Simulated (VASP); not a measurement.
# HfRh3 (P1) in VASP: single point with LDA

Aim: the single point of HfRh3 with LDA.

All numbers are computed with VASP 6.6.1; they aren't measurements. Logs are shortened: lines on timing, memory, paths and dates and some standing lists are left out, and cuts for length are marked.

## (1) The cell of the first run

The typed cell holds 4 atoms: a = 3.911 Å, b = 3.911 Å, c = 3.911 Å, α = 90.00°, β = 90.00°, γ = 90.00°.

## (2) Single point, LDA

Input file INCAR:

```
PREC = Accurate
ENCUT = 500
EDIFF = 1E-6
ISMEAR = 1
SIGMA = 0.1
LREAL = False
LASPH = True
NELM = 120
ALGO = Normal
ISIF = 2
LWAVE = False
LCHARG = False
GGA = CA
NBANDS = 36
GGA_COMPAT = False
```

Input file KPOINTS:

```
Automatic mesh
0
Gamma
  4 4 4
```

Input file POSCAR:

```
HfRh3
1.0
    3.9110000000      0.0000000000      0.0000000000
    0.0000000000      3.9110000000      0.0000000000
    0.0000000000      0.0000000000      3.9110000000
Hf Rh
1 3
Direct
   -0.0006675883      0.0007372509     -0.0007815400
   -0.0008961665      0.5019090064      0.4981258101
    0.5000000000      0.0000000000      0.5000000000
    0.5001725638      0.4998418762      0.0001422175
```

Potentials or basis: VASP PAW LDA potentials, release 64 (Hf_pv, Rh_pv).

Launch:

```bash
cat potpaw_LDA.64/Hf_pv/POTCAR potpaw_LDA.64/Rh_pv/POTCAR > POTCAR
mpirun -np 1 vasp_std > vasp.out
```

OUTCAR:

```text
PREC = Accurate
   ENCUT = 500
   EDIFF = 1E-6
   ISMEAR = 1
   LREAL = False
   LASPH = True
   NELM = 120
   ISIF = 2
   GGA = CA

 ion  position               nearest neighbor table
   1  0.999  0.001  0.999-   2 2.76   4 2.76   3 2.76   3 2.77   2 2.77   4 2.77   4 2.77   2 2.77
                             3 2.77   3 2.77   4 2.77   2 2.77
   2  0.999  0.502  0.498-   4 2.76   3 2.76   1 2.76   3 2.76   4 2.76   1 2.77   1 2.77   4 2.77
                             3 2.77   1 2.77   3 2.77   4 2.77
   3  0.500  0.000  0.500-   2 2.76   1 2.76   2 2.76   4 2.76   1 2.77   4 2.77   4 2.77   1 2.77
                             4 2.77   2 2.77   1 2.77   2 2.77
   4  0.500  0.500  0.000-   2 2.76   1 2.76   2 2.76   3 2.76   1 2.77   3 2.77   3 2.77   1 2.77
                             3 2.77   2 2.77   1 2.77   2 2.77

  LATTYP: Found a simple cubic cell.
 ALAT       =     3.9110000000

  Lattice vectors:

 A1 = (   3.9110000000,   0.0000000000,   0.0000000000)
 A2 = (   0.0000000000,   3.9110000000,   0.0000000000)
 A3 = (   0.0000000000,   0.0000000000,   3.9110000000)

Analysis of symmetry for initial positions (statically):
=====================================================================
 Subroutine PRICEL returns:
 Original cell was already a primitive cell.

 Routine SETGRP: Setting up the symmetry group for a
 simple cubic supercell.

 Subroutine GETGRP returns: Found  1 space group operations
 (whereof  1 operations were pure point group operations)
 out of a pool of 48 trial point group operations.

The static configuration has the point symmetry C_1 .

Analysis of symmetry for dynamics (positions and initial velocities):
=====================================================================
 Subroutine PRICEL returns:
 Original cell was already a primitive cell.

 Routine SETGRP: Setting up the symmetry group for a
 simple cubic supercell.

 Subroutine GETGRP returns: Found  1 space group operations
 (whereof  1 operations were pure point group operations)
 out of a pool of 48 trial point group operations.

The dynamic configuration has the point symmetry C_1 .

 Subroutine INISYM returns: Found  1 space group operations
 (whereof  1 operations are pure point group operations),
 and found     1 'primitive' translations

----------------------------------------------------------------------------------------

                                     Primitive cell

  volume of cell :      59.8223

  direct lattice vectors                    reciprocal lattice vectors
     3.911000000  0.000000000  0.000000000     0.255689082  0.000000000  0.000000000
[... 95 lines left out ...]
   NFREE  =      0    steps in history (QN), initial steepest desc. (CG)
   ISIF   =      2    stress and relaxation
   ISYM   =      2    0-nonsym 1-usesym 2-fastsym
   POTIM  = 0.5000    time-step for ionic-motion
   TEBEG  =    0.0;   TEEND  =   0.0 temperature during run
   PSTRESS=    0.0 pullay stress
   NELECT =      55.0000    total number of electrons
   NUPDOWN=      -1.0000    fix difference up-down
   EMIN   =  10.00;   EMAX   =-10.00  energy-range for DOS
   EFERMI =   0.00;   METHOD = LEGACY
   ISMEAR =     1;   SIGMA  =   0.10  broadening in eV -4-tet -1-fermi 0-gaus
   EFERMI_NEDOS =   21; number of points for ismear=-14 and -15
   IALGO  =     38    algorithm
   IMIX   =      4    mixing-type and parameters
     AMIX     =   0.40;   BMIX     =  1.00
     AMIX_MAG =   1.60;   BMIX_MAG =  1.00
  volume/ion in A,a.u.               =      14.96       100.93
  Fermi-wavevector in a.u.,A,eV,Ry     =   1.591871  3.008200 34.477894  2.534054
  Thomas-Fermi vector in A             =   2.690344
   LORBIT       =      0    0 simple, 1 ext, 2 COOP (PROOUT), +10 PAW based schemes
   GGA     = CA    functional components
   LHFCALC =     F    Hartree Fock is set to
   AEXX    =    0.0000 exact exchange contribution
   IVDW    =     0    specifies the selected vdW correction
   LEPSILON=     F    determine dielectric tensor
   LRPA    =     F    only Hartree local field effects (RPA)
 non-spin polarized calculation
 Methfessel and Paxton  Order N= 1 SIGMA  =   0.10
  energy-cutoff  :      500.00
  volume of cell :       59.82
 maximum number of plane-waves:      1568
 NGX is ok and might be reduce to    30
   NGX = 15   NGY = 15   NGZ = 15

 number of electron      55.0000001 magnetization

 Free energy of the ion-electron system (eV)
  ---------------------------------------------------
  ext. energy  EPLUGINS =         0.00000000
  ---------------------------------------------------
  free energy    TOTEN  =       -39.79370168 eV

  energy without entropy =      -39.78786903  energy(sigma->0) =      -39.79175747

 E-fermi :   9.5334     XC(G=0): -13.7263

 val. band max:        9.5309168124   @ k =   0.2500  -0.2500   0.2500
 cond. band min:       9.5394673238   @ k =   0.0000   0.5000   0.0000
 fundamental gap:      0.0085505114
 Fermi energy:         9.5333994819

 k-point     1 :       0.0000    0.0000    0.0000
  band No.  band energies     occupation
      1     -36.5929      2.00000
      2     -36.5928      2.00000
      3     -36.5927      2.00000
      4     -36.3679      2.00000
      5     -36.3678      2.00000
      6     -36.3677      2.00000
[... 925 lines left out ...]
     35      16.2303      0.00000
     36      16.5205      0.00000

 [... further k-points ...]

------------------------ aborting loop because EDIFF is reached ----------------------------------------

  FORCE on cell =-STRESS in cart. coord.  units (eV):
  Direction    XX          YY          ZZ          XY          YZ          ZX
  --------------------------------------------------------------------------------------
  -------------------------------------------------------------------------------------
  Total       -3.3441210     -3.3435638     -3.3442166     -0.0016734     -0.0007931      0.0018763
  in kB      -89.5631001    -89.5481781    -89.5656611     -0.0448187     -0.0212412      0.0502524
  external PRESSURE =     -89.5589798 kB  Pullay stress =       0.0000000 kB

 VOLUME and BASIS-vectors are now :
 -----------------------------------------------------------------------------
  energy-cutoff  :      500.00
  volume of cell :       59.82
      direct lattice vectors                 reciprocal lattice vectors
     3.911000000  0.000000000  0.000000000     0.255689082  0.000000000  0.000000000
     0.000000000  3.911000000  0.000000000     0.000000000  0.255689082  0.000000000
     0.000000000  0.000000000  3.911000000     0.000000000  0.000000000  0.255689082

 POSITION                                       TOTAL-FORCE (eV/Angst)
 -----------------------------------------------------------------------------------
      3.90839      0.00288      3.90794         0.022481      0.003590     -0.003974
      3.90750      1.96297      1.94817         0.031330     -0.055882      0.055657
      1.95550      0.00000      1.95550        -0.023574      0.028314     -0.016774
      1.95617      1.95488      0.00056        -0.030237      0.023978     -0.034909
 -----------------------------------------------------------------------------------
    total drift:                               -0.000015      0.000055     -0.000052

  FREE ENERGIE OF THE ION-ELECTRON SYSTEM (eV)
  ---------------------------------------------------
  free  energy   TOTEN  =       -39.7937016808 eV

  energy  without entropy=      -39.7878690335  energy(sigma->0) =      -39.79175747
```

OSZICAR:

```text
N       E                     dE             d eps       ncg     rms          rms(c)
DAV:   1     0.601146537404E+03    0.60115E+03   -0.32194E+04  2624   0.163E+03
DAV:   2    -0.192723723518E+02   -0.62042E+03   -0.60471E+03  2712   0.516E+02
DAV:   3    -0.415243847294E+02   -0.22252E+02   -0.21746E+02  2880   0.101E+02
DAV:   4    -0.418051771498E+02   -0.28079E+00   -0.28047E+00  2756   0.111E+01
DAV:   5    -0.418089842117E+02   -0.38071E-02   -0.38069E-02  2840   0.131E+00    0.643E+01
DAV:   6    -0.403019482641E+02    0.15070E+01   -0.70816E+00  2652   0.179E+01    0.288E+01
DAV:   7    -0.404804877689E+02   -0.17854E+00   -0.46496E+00  2832   0.119E+01    0.237E+01
DAV:   8    -0.398010878935E+02    0.67940E+00   -0.22922E+00  2892   0.926E+00    0.504E+00
DAV:   9    -0.397997741164E+02    0.13138E-02   -0.92891E-02  2780   0.155E+00    0.411E+00
DAV:  10    -0.397944623240E+02    0.53118E-02   -0.25875E-02  3000   0.919E-01    0.282E-01
DAV:  11    -0.397938441801E+02    0.61814E-03   -0.92563E-04  3000   0.240E-01    0.164E-01
DAV:  12    -0.397937573968E+02    0.86783E-04   -0.12364E-04  3012   0.106E-01    0.115E-01
DAV:  13    -0.397937134081E+02    0.43989E-04   -0.68832E-05  2756   0.792E-02    0.788E-02
DAV:  14    -0.397937017449E+02    0.11663E-04   -0.24833E-05  2944   0.302E-02    0.491E-02
DAV:  15    -0.397937016808E+02    0.64118E-07   -0.78635E-07  1420   0.697E-03
   1 F= -.39793702E+02 E0= -.39791757E+02  d E =-.583265E-02
```

Run time: 2.3 min. Hardware: 1 thread of Intel Xeon 8481C, shared host; peak memory 0.19 GiB.

What came out:

```
Free energy            : -39.7937 eV
Pressure               : -9.0 GPa
Largest force          : 0.085 eV/Å
Band gap on the k mesh : zero (an odd number of electrons rules out a gap without spin polarisation)
```

Forces in eV/Å, atoms in the order of the input:
```
Hf   0.022  0.004 -0.004
Rh   0.031 -0.056  0.056
Rh  -0.024  0.028 -0.017
Rh  -0.030  0.024 -0.035
```

Levels at points of the mesh, in eV from the Fermi level:
```tsv
k point	band 26	band 27	band 28	band 29	band 30	band 31
(0.00, 0.00, 0.00)	1.11	1.11	1.11	3.73	3.73	3.73
(0.50, 0.00, 0.00)	-1.10	-1.00	0.01	1.11	1.98	1.98
(0.00, 0.50, 0.00)	-1.10	-1.00	0.01	1.11	1.98	1.98
(0.00, 0.00, 0.50)	-1.10	-1.00	0.01	1.11	1.98	1.98
(0.50, 0.50, 0.00)	-1.44	-1.37	-0.88	-0.76	2.73	2.73
(0.00, 0.50, 0.50)	-1.44	-1.37	-0.88	-0.76	2.73	2.73
(0.50, 0.00, 0.50)	-1.44	-1.37	-0.88	-0.76	2.73	2.73
(0.50, 0.50, 0.50)	0.71	0.71	0.88	1.53	1.53	1.53
```

Caveat: the k points lie up to 0.40 Å⁻¹ apart, too coarse for converged energies and pressures of a metal; spin-orbit coupling is left out, which moves the levels of the heavy elements.
